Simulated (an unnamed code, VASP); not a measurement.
Two plane-wave programs on C

```
CELL_PARAMETERS angstrom
5.02565 0.00000 0.00000
0.00000 2.51282 0.00000
0.00000 0.00000 20.81892
ATOMIC_POSITIONS crystal
C 0.88892 0.00083 0.35944
C 0.61497 0.00082 0.35831
C 0.51823 0.50083 0.39040
C 0.98210 0.50081 0.39222
C 0.25407 0.50080 0.42943
C 0.74338 0.50082 0.44240
C 0.74330 0.00081 0.48259
C 0.25428 0.00081 0.47452
C 0.49539 0.00081 0.52564
C 0.00637 0.00080 0.51757
C 0.00629 0.50080 0.55777
C 0.49561 0.50081 0.57074
C 0.76758 0.50081 0.60795
C 0.23144 0.50079 0.60976
C 0.13471 0.00080 0.64186
C 0.86076 0.00079 0.64072
```

Alike in both runs: functional PBEsol; k mesh 6 × 10 × 1; occupations gaussian, width 0.03 eV; no spin polarisation.

The unnamed code relaxed the structure, and its values are those at the end. VASP's run is a single point on that final structure, the one shown.

|  | VASP | unnamed code |
| --- | --- | --- |
| version | VASP 6.6.1 | unnamed code |
| potentials or method | VASP PAW PBE potentials, release 64 (C) | scalar-relativistic, plane waves, PAW |
| plane-wave cutoff (eV) | 520 | 420 |
| valence electrons in the cell | 64 | 64 |

```tsv
	VASP	unnamed code	unnamed code less VASP
gap on the k mesh at the Fermi level (eV)	1.18	1.17	-0.002
least direct gap on the mesh (eV)	1.85	1.85	-0.002
rms of the force components (eV/Å)	0.027	0.004	-0.0236
```

VASP's potentials were made for PBE, not for PBEsol, and the unnamed code warns of the same on its side. The functional is the same, so the differences come from potentials, cutoffs and numerics. The unnamed code's warnings: displaced walk ended near start symmetry, relaxation start displaced, xc potential rough in thin density.

Run times:

- unnamed code: 68 s of wall time on 4 threads of an Intel Xeon 6975P-C (Granite Rapids), started by `dft run input.yaml --threads 4 --pin off --max-ram 10240MiB --backend cpu --events-out ev --progress --plain --runs-dir out`.

Each run was timed once on a shared host, so it is rough. The unnamed code's time covers its whole relaxation, of 10 steps. The unnamed code was a development build. These times show the scale of the cost.
